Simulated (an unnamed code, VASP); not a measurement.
Two plane-wave programs on GaAs

INCAR

```
PREC = Accurate
ENCUT = 520
EDIFF = 1E-7
ISMEAR = 0
SIGMA = 0.15
LREAL = F
LASPH = T
NELM = 100
ALGO = Normal
ISIF = 2
LWAVE = F
LCHARG = F
GGA = PE
NBANDS = 16
```

File KPOINTS:

```
Automatic mesh
0
Gamma
  22 12 22
```

File POSCAR:

```
GaAs
1.0
    2.6990449059      0.0000000000      0.0000000000
    0.0000000000      5.6673238040      0.0000000000
    0.0000000000      0.0000000000      2.7443774879
Ga As
1 1
Direct
    0.0000000000      0.5000000000      0.8247705927
    0.0000000000      0.0000000000      0.8252294073
```

Input for the unnamed code:

```yaml
crystal:
  lattice:
    - [2.6990449059, 0.0, 0.0]
    - [0.0, 5.667323804, 0.0]
    - [0.0, 0.0, 2.7443774879]
  atoms:
    - { symbol: Ga, position: [0.0, 0.5, 0.8247705927] }
    - { symbol: As, position: [0.0, 0.0, 0.8252294073] }
basis:
  ecutwfc: 420
kpoints:
  mp_grid: { grid: [22, 12, 22] }
hamiltonian:
  xc: pbe
scf:
  occupations: { method: gaussian, width: 0.15 }
output:
  forces: true
  stress: true
  eigenvalues: true
```

Change from the starting cell: strain +0.0400 x Voigt [0, 1, 0, 0, 0, 0], atoms carried along.

Alike in both runs: task single point; functional PBE; k mesh 22 × 12 × 22; occupations gaussian, width 0.15 eV; no spin polarisation.

|  | VASP | unnamed code |
| --- | --- | --- |
| version | VASP 6.6.1 | unnamed code |
| potentials or method | VASP PAW PBE potentials, release 64 (Ga_d, As), cutoff 520 eV | scalar-relativistic, plane waves, PAW |
| valence electrons in the cell | 18 | 28 |

The unnamed code gave:

- gap on the k mesh at the Fermi level (eV): none
- pressure (GPa): -1.9
- traceless stress, the component that is largest in VASP (GPa): -2.68

**Question.** What did VASP give for the same quantities?

**Answer.** gap on the k mesh at the Fermi level (eV): none; pressure (GPa): -1.8; traceless stress, the component that is largest in VASP (GPa): -2.70.

A gap of «none» marks a metal or a gap that the smearing closes. The functional is the same, so the differences come from potentials, cutoffs and numerics. VASP's potentials hold 18 valence electrons a cell and the unnamed code's 28, so a difference there can come from the potentials and not from the codes.

Cost of the runs:

|  | unnamed code | VASP |
| --- | --- | --- |
| wall time | 24 s | not given |
| run on | 1 thread | 1 core |
| processor | AMD EPYC 9R45 (Zen 5) | Intel Xeon Platinum 8488C (Sapphire Rapids) |
| launch command | `dft run input.yaml --threads 1 --pin off --max-ram 2560MiB --backend cpu --events-out ev --progress --plain --runs-dir out` | `mpirun -np 1 vasp_std > vasp.out` |

Each run was timed once on a shared host, so it is rough. A run may also have computed things that aren't shown. The unnamed code was a development build.
